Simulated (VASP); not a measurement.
# HgTe in VASP: relaxation of the atoms with PBE+D3(BJ)

Aim: the relaxation of the atoms of HgTe with PBE+D3(BJ).

Program: VASP 6.6.1. These are calculated values, not measurements. Logs are shortened: lines on timing, memory, paths and dates and some standing lists are left out, and cuts for length are marked.

## (1) The cell of the first run

The cell holds a slab with vacuum, 2 atoms: a = 5.023 Å, b = 5.023 Å, c = 28.000 Å, α = 90.00°, β = 90.00°, γ = 120.00°.

## (2) Relaxation of the atoms, PBE+D3(BJ) (biaxial strain +0.070)

INCAR

```
SYSTEM = HgTe
PREC = Accurate ; ENCUT = 450
EDIFF = 1E-7 ; ISMEAR = 0
SIGMA = 0.01 ; LREAL = .False.
LASPH = .True. ; NELM = 120
ALGO = Normal ; ISIF = 2
LWAVE = .False. ; LCHARG = .False.
LDIPOL = .True. ; IDIPOL = 3
DIPOL = 0.5 0.5 0.500 ; GGA = PE
IVDW = 12 ; IBRION = 2
NSW = 60 ; EDIFFG = -0.01
GGA_COMPAT = .False. ; NELMIN = 4
NELMDL = -8
```

KPOINTS

```
Automatic mesh
0
Gamma
  9 9 1
  0 0 0
```

POSCAR

```
HgTe
1.0
    5.0229294747      0.0000000000      0.0000000000
   -2.5114647373      4.3499845265      0.0000000000
    0.0000000000      0.0000000000     28.0000000000
Hg Te
1 1
Direct
    0.3333333333      0.6666666667      0.5099374535
    0.6666666667      0.3333333333      0.4900625465
```

Potentials or basis: VASP PAW PBE potentials, release 64 (Hg, Te).

On the command line:

```console
$ cat potpaw_PBE.64/Hg/POTCAR potpaw_PBE.64/Te/POTCAR > POTCAR
$ mpirun -np 1 vasp_std > vasp.out
```

OUTCAR:

```text
SYSTEM = HgTe
   PREC = Accurate
   ENCUT = 450
   EDIFF = 1E-7
   ISMEAR = 0
   LREAL = .False.
   LASPH = .True.
   NELM = 120
   ISIF = 2
   GGA = PE
   IVDW = 12
   IBRION = 2
   NSW = 60
   EDIFFG = -0.01
   NELMIN = 4
   NELMDL = -8
 IVDW          = 12

 ion  position               nearest neighbor table
   1  0.333  0.667  0.510-   2 2.95   2 2.95   2 2.95
   2  0.667  0.333  0.490-   1 2.95   1 2.95   1 2.95

  LATTYP: Found a hexagonal cell.
 ALAT       =     5.0229294747
 C/A-ratio  =     5.5744362211

  Lattice vectors:

 A1 = (   5.0229294747,   0.0000000000,   0.0000000000)
 A2 = (  -2.5114647373,   4.3499845265,   0.0000000000)
 A3 = (   0.0000000000,   0.0000000000,  28.0000000000)

Analysis of symmetry for initial positions (statically):
=====================================================================
 Subroutine PRICEL returns:
 Original cell was already a primitive cell.

 Routine SETGRP: Setting up the symmetry group for a
 hexagonal supercell.

 Subroutine GETGRP returns: Found  6 space group operations
 (whereof  6 operations were pure point group operations)
 out of a pool of 24 trial point group operations.

The static configuration has the point symmetry C_3v.

Analysis of symmetry for dynamics (positions and initial velocities):
=====================================================================
 Subroutine PRICEL returns:
 Original cell was already a primitive cell.

 Routine SETGRP: Setting up the symmetry group for a
 hexagonal supercell.

 Subroutine GETGRP returns: Found  6 space group operations
 (whereof  6 operations were pure point group operations)
 out of a pool of 24 trial point group operations.

The dynamic configuration has the point symmetry C_3v.

 Subroutine INISYM returns: Found  6 space group operations
 (whereof  6 operations are pure point group operations),
 and found     1 'primitive' translations

----------------------------------------------------------------------------------------

                                     Primitive cell

  volume of cell :     611.7906

  direct lattice vectors                    reciprocal lattice vectors
     5.022929475  0.000000000  0.000000000     0.199087008  0.114942938  0.000000000
    -2.511464737  4.349984527  0.000000000     0.000000000  0.229885875  0.000000000
     0.000000000  0.000000000 28.000000000     0.000000000  0.000000000  0.035714286

  length of vectors
     5.022929475  5.022929475 28.000000000     0.229885875  0.229885875  0.035714286

  position of ions in fractional coordinates (direct lattice)
     0.333333333  0.666666667  0.509937454
     0.666666667  0.333333333  0.490062546

  ion indices of the primitive-cell ions
   primitive index   ion index
                 1           1
                 2           2

----------------------------------------------------------------------------------------

 KPOINTS: Automatic mesh

Automatic generation of k-mesh.
 Grid dimensions read from file:
 generate k-points for:    9    9    1

 Generating k-lattice:

  Cartesian coordinates                     Fractional coordinates (reciprocal lattice)
     0.022120779  0.012771438  0.000000000     0.111111111  0.000000000  0.000000000
     0.000000000  0.025542875  0.000000000     0.000000000  0.111111111  0.000000000
     0.000000000  0.000000000  0.035714286     0.000000000  0.000000000  1.000000000

  Length of vectors
     0.025542875  0.025542875  0.035714286

  Shift w.r.t. Gamma in fractional coordinates (k-lattice)
     0.000000000  0.000000000  0.000000000

 Subroutine IBZKPT returns following result:
 ===========================================

 Found     12 irreducible k-points:

 Following reciprocal coordinates:
            Coordinates               Weight
  0.000000  0.000000  0.000000      1.000000
  0.111111 -0.000000  0.000000      6.000000
  0.222222 -0.000000  0.000000      6.000000
  0.333333  0.000000  0.000000      6.000000
  0.444444 -0.000000  0.000000      6.000000
  0.111111  0.111111  0.000000      6.000000
  0.222222  0.111111  0.000000     12.000000
  0.333333  0.111111  0.000000     12.000000
  0.444444  0.111111  0.000000      6.000000
  0.222222  0.222222  0.000000      6.000000
  0.333333  0.222222  0.000000     12.000000
  0.333333  0.333333  0.000000      2.000000
   k-points           NKPTS =     12   k-points in BZ     NKDIM =     12   number of bands    NBANDS=     13
   number of dos      NEDOS =    301   number of ions     NIONS =      2
   total plane-waves  NPLWV = 254016
   dimension x,y,z NGX =    36 NGY =   36 NGZ =  196
   dimension x,y,z NGXF=    72 NGYF=   72 NGZF=  392
   ions per type =               1   1
   NGX,Y,Z   is equivalent  to a cutoff of  11.92, 11.92, 11.64 a.u.
   NGXF,Y,Z  is equivalent  to a cutoff of  23.83, 23.83, 23.27 a.u.
 SYSTEM =  HgTe
   PREC   = accura    normal or accurate (medium, high low for compatibility)
   ISTART =      0    job   : 0-new  1-cont  2-samecut
   ICHARG =      2    charge: 1-file 2-atom 10-const
   ISPIN  =      1    spin polarized calculation?
   LNONCOLLINEAR =      F non collinear calculations
   LSORBIT =      F    spin-orbit coupling
   LASPH  =      T    aspherical Exc in radial PAW
   ENCUT  =  450.0 eV  33.07 Ry    5.75 a.u.   8.69  8.69 48.43*2*pi/ulx,y,z
   NELM   =    120;   NELMIN=  4; NELMDL= -8     # of ELM steps
   EDIFF  = 0.1E-06   stopping-criterion for ELM
   LREAL  =      F    real-space projection
   EDIFFG = -.1E-01   stopping-criterion for IOM
   NSW    =     60    number of steps for IOM
   IBRION =      2    ionic relax: 0-MD 1-quasi-New 2-CG
   NFREE  =      1    steps in history (QN), initial steepest desc. (CG)
   ISIF   =      2    stress and relaxation
   ISYM   =      2    0-nonsym 1-usesym 2-fastsym
   POTIM  = 0.5000    time-step for ionic-motion
   TEBEG  =    0.0;   TEEND  =   0.0 temperature during run
   PSTRESS=    0.0 pullay stress
   NELECT =      18.0000    total number of electrons
   NUPDOWN=      -1.0000    fix difference up-down
   EMIN   =  10.00;   EMAX   =-10.00  energy-range for DOS
   EFERMI =   0.00;   METHOD = LEGACY
   ISMEAR =     0;   SIGMA  =   0.01  broadening in eV -4-tet -1-fermi 0-gaus
   EFERMI_NEDOS =   21; number of points for ismear=-14 and -15
   IALGO  =     38    algorithm
   IMIX   =      4    mixing-type and parameters
     AMIX     =   0.40;   BMIX     =  1.00
     AMIX_MAG =   1.60;   BMIX_MAG =  1.00
  volume/ion in A,a.u.               =     305.90      2064.28
  Fermi-wavevector in a.u.,A,eV,Ry     =   0.505396  0.955059  3.475263  0.255425
  Thomas-Fermi vector in A             =   1.515897
   LORBIT       =      0    0 simple, 1 ext, 2 COOP (PROOUT), +10 PAW based schemes
   GGA     = PE    functional components
   LHFCALC =     F    Hartree Fock is set to
   AEXX    =    0.0000 exact exchange contribution
   IVDW    =    12    specifies the selected vdW correction
   LEPSILON=     F    determine dielectric tensor
   LRPA    =     F    only Hartree local field effects (RPA)
 conjugate gradient relaxation of ions
 non-spin polarized calculation
 Gauss-broadening in eV      SIGMA  =   0.01
  energy-cutoff  :      450.00
  volume of cell :      611.79
 maximum number of plane-waves:     13297
 NGX is ok and might be reduce to    36
   NGX = 17   NGY = 17   NGZ = 97

 dipolmoment           0.000000      0.000000      0.000000 electrons x Angstroem

--------------------------------------- Ionic step        1  -------------------------------------------

 number of electron      18.0000006 magnetization

 Free energy of the ion-electron system (eV)
  ---------------------------------------------------
  ext. energy  EPLUGINS =         0.00000000
  ---------------------------------------------------
  free energy    TOTEN  =        -3.14181678 eV

  energy without entropy =       -3.14174701  energy(sigma->0) =       -3.14178189

------------------------ aborting loop because EDIFF is reached ----------------------------------------

 Edisp (eV)   -0.25940

 E8    (eV) :    -0.1241

  FORCE on cell =-STRESS in cart. coord.  units (eV):
  Direction    XX          YY          ZZ          XY          YZ          ZX
  --------------------------------------------------------------------------------------
  -------------------------------------------------------------------------------------
  Total      -3.02272    -3.02272    -0.14298    -0.00000     0.00000     0.00000
  in kB      -7.91599    -7.91599    -0.37445    -0.00000     0.00000     0.00000
  external pressure =       -5.40 kB  Pullay stress =        0.00 kB
[... 181 lines left out ...]
  energy  without entropy=       -3.4370671476  energy(sigma->0) =       -3.43713680

--------------------------------------- Ionic step        6  -------------------------------------------

 number of electron      18.0000001 magnetization

 dipolmoment           0.000000      0.000000     -0.022289 electrons x Angstroem

 Free energy of the ion-electron system (eV)
  ---------------------------------------------------
  ext. energy  EPLUGINS =         0.00000000
  ---------------------------------------------------
  free energy    TOTEN  =        -3.17694665 eV

  energy without entropy =       -3.17680734  energy(sigma->0) =       -3.17687700

 E-fermi :  -4.7755     XC(G=0):  -1.4171

 val. band max:       -4.8261257740   @ k =   0.3333   0.2222   0.0000
 cond. band min:      -4.7754529311   @ k =   0.3333   0.3333   0.0000
 fundamental gap:      0.0506728429
 Fermi energy:        -4.7754529311

 k-point     1 :       0.0000    0.0000    0.0000
  band No.  band energies     occupation
      1     -14.9773      2.00000
      2     -11.1056      2.00000
      3     -11.1056      2.00000
      4     -10.6395      2.00000
      5     -10.6395      2.00000
      6     -10.4904      2.00000
      7      -6.0511      2.00000
      8      -5.2923      2.00000
      9      -4.8542      2.00000
     10      -4.8542      2.00000
     11      -0.0662      0.00000
     12       0.3440      0.00000
     13       0.3440      0.00000
[... 161 lines left out ...]
 k-point    12 :       0.3333    0.3333    0.0000
  band No.  band energies     occupation
      1     -14.6317      2.00000
      2     -10.8848      2.00000
      3     -10.8476      2.00000
      4     -10.6981      2.00000
      5     -10.6594      2.00000
      6     -10.4371      2.00000
      7      -8.8121      2.00000
      8      -6.6559      2.00000
      9      -4.7755      1.00000
     10      -1.8373      0.00000
     11      -0.7368      0.00000
     12       1.3795      0.00000
     13       1.4949      0.00000

------------------------ aborting loop because EDIFF is reached ----------------------------------------

 vacuum level on the upper side and lower side of the slab       (xc-potential included)        -0.152         0.037

 Edisp (eV)   -0.26053

 E8    (eV) :    -0.1246

  FORCE on cell =-STRESS in cart. coord.  units (eV):
  Direction    XX          YY          ZZ          XY          YZ          ZX
  --------------------------------------------------------------------------------------
  -------------------------------------------------------------------------------------
  Total      -2.69819    -2.69819    -0.00382    -0.00000     0.00000    -0.00000
  in kB      -7.06611    -7.06611    -0.01001    -0.00000     0.00000    -0.00000
  external pressure =       -4.71 kB  Pullay stress =        0.00 kB
[... 17 lines left out ...]
  FREE ENERGIE OF THE ION-ELECTRON SYSTEM (eV)
  ---------------------------------------------------
  free  energy   TOTEN  =        -3.4374796753 eV

  energy  without entropy=       -3.4373403692  energy(sigma->0) =       -3.43741002

 reached required accuracy - stopping structural energy minimisation

 vacuum level on the upper side and lower side of the slab         0.733         0.923
```

It took 13 min on 1 thread of Intel Xeon 6975P-C, shared host; peak memory 0.65 GiB.

What came out:

- Free energy: -3.4375 eV
- Energy gained by relaxing: 18.1 meV/atom
- Ionic steps: 6
- Largest force after relaxing: 0.004 eV/Å
- Band gap on the k mesh: zero (band 9 reaches -4.78 eV, above the bottom of band 10 at -4.85 eV)
- Dispersion energy per atom: -0.130 eV

Forces in eV/Å, atoms in the order of the input:
```
Hg   0.000  0.000 -0.004
Te   0.000  0.000  0.004
```

The path:
```
step  energy change (eV)  largest force (eV/Å)  pressure (GPa)
   1              0.0000                0.2511           -0.54
   2             -0.0059                0.2401           -0.54
   3             -0.0205                0.1573           -0.52
   4             -0.0343                0.0449           -0.48
   5             -0.0360                0.0146           -0.48
   6             -0.0363                0.0037           -0.47
```

Final structure:
```xyz
2
Lattice="5.0229 0.0000 0.0000 -2.5115 4.3500 0.0000 0.0000 0.0000 28.0000" Properties=species:S:1:pos:R:3 pbc="T T T"
Hg    0.0000    2.9000   14.1127
Te    2.5115    1.4500   13.8873
```

Levels at points of the mesh, in eV from the Fermi level:
```csv
k point,band 7,band 8,band 9,band 10,band 11,band 12
"(0.00, 0.00, 0.00)",-1.28,-0.52,-0.08,-0.08,4.71,5.12
```

Caveat: the cell differs from its parent crystal (biaxial strain +0.070); spin-orbit coupling is left out, which moves the levels of the heavy elements.
